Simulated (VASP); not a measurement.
The system is BaTiO3.

```
CELL_PARAMETERS angstrom
3.99980 0.00000 0.00000
0.00000 3.99980 0.00000
0.00000 0.00000 4.01800
ATOMIC_POSITIONS crystal
Ba 0.00000 0.00000 0.00000
Ti 0.50000 0.50000 0.49000
O 0.00000 0.50000 0.51700
O 0.50000 0.00000 0.51700
O 0.50000 0.50000 0.01900
```

| Item | Value |
| --- | --- |
| Program | VASP 6.6.1 |
| Task | relaxation of cell and atoms |
| Functional | PBE |
| Potentials or basis | VASP PAW PBE potentials, release 64 (Ba_sv, Ti_sv, O) |
| Cutoff | 600 eV |
| k mesh | 7 × 7 × 7 |
| Occupations | fermi-dirac, width 0.05 eV |
| Spin | no spin polarisation |

At the start: pressure 4.0 GPa; volume 12.86 Å³/atom.

Task: How do energy, volume and symmetry change on relaxing?

Result: Over 18 steps the energy falls by 11.3 meV/atom and the volume is 13.47 Å³/atom (+4.8 %); space group P4mm (No. 99, to 0.1 Å) before and after.

The path:
```tsv
step	energy change (eV)	largest force (eV/Å)	pressure (GPa)	volume (Å³)
1	0.0000	0.2769	4.04	64.28
2	-0.0135	0.4541	-3.15	67.34
3	-0.0242	0.3759	-0.43	66.09
4	-0.0338	0.2258	-0.19	66.20
5	-0.0401	0.1169	0.41	66.37
6	-0.0464	0.1176	0.04	66.74
7	-0.0506	0.1749	-0.43	67.42
8	-0.0536	0.1306	0.31	67.09
9	-0.0538	0.1151	0.56	66.98
10	-0.0557	0.1105	-0.09	67.27
11	-0.0557	0.1272	-0.20	67.32
12	-0.0561	0.0857	0.20	67.29
13	-0.0563	0.0282	0.05	67.30
14	-0.0564	0.0132	0.01	67.34
15	-0.0564	0.0155	-0.01	67.36
16	-0.0565	0.0104	0.04	67.35
17	-0.0565	0.0089	0.11	67.35
18	-0.0565	0.0059	0.08	67.37
```

Final structure:
```yaml
crystal:
  lattice:
    - [3.99582, 0.00000, 0.00000]
    - [0.00000, 3.99582, 0.00000]
    - [0.00000, 0.00000, 4.21930]
  atoms:
    - { symbol: Ba, position: [0.00000, 0.00000, 0.99084] }
    - { symbol: Ti, position: [0.50000, 0.50000, 0.47199] }
    - { symbol: O, position: [0.00000, 0.50000, 0.51934] }
    - { symbol: O, position: [0.50000, 0.00000, 0.51934] }
    - { symbol: O, position: [0.50000, 0.50000, 0.04149] }
```

The PBE cell relaxation behind this (5 atoms in its input) took 19 min on one MPI rank of Intel Xeon 8259CL. Command: `mpirun -np 1 vasp_std > vasp.out`. The host was shared, so the time is rough.
